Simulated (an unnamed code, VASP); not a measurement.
One calculation of ScCu, two programs

```
CELL_PARAMETERS angstrom
3.19088 0.00000 0.00000
0.00000 3.19088 0.00000
0.00000 0.00000 3.25600
ATOMIC_POSITIONS crystal
Sc 0.50000 0.50000 0.50000
Cu 0.00000 0.00000 0.00000
```

Change from the starting cell: equal xx and yy strain of -2 %.

Alike in both runs: task single point; functional LDA; k mesh 11 × 11 × 11; occupations fermi-dirac, width 0.05 eV; no spin polarisation.

```csv
,VASP,unnamed code
version,VASP 6.6.1,unnamed code
potentials or method,"VASP PAW LDA potentials, release 64 (Sc_sv, Cu), cutoff 520 eV","all-electron LAPW, scalar-relativistic"
```

```csv
,VASP,unnamed code,unnamed code less VASP
pressure (GPa),-3.8,-4.3,-0.50
"traceless stress, the component that is largest in VASP (GPa)",-0.55,-0.55,-0.002
```

LDA's correlation is that of Perdew and Zunger in VASP and of Perdew and Wang (1992) in the unnamed code. The unnamed code ran all-electron here, and VASP with PAW potentials.

Time and hardware:

|  | VASP | unnamed code |
| --- | --- | --- |
| wall time | not given | 21 s |
| run on | 1 core | 1 thread |
| processor | virtual AMD Turin | Intel Xeon Platinum 8488C (Sapphire Rapids) |
| launch command | `mpirun -np 1 vasp_std > vasp.out` | `dft run input.yaml --threads 1 --pin off --max-ram 3072MiB --backend cpu --events-out ev --progress --plain --runs-dir out` |

Each time is that of a single run on a host shared with other jobs, which can slow it. A run may also have computed things that aren't shown. The unnamed code was a development build.
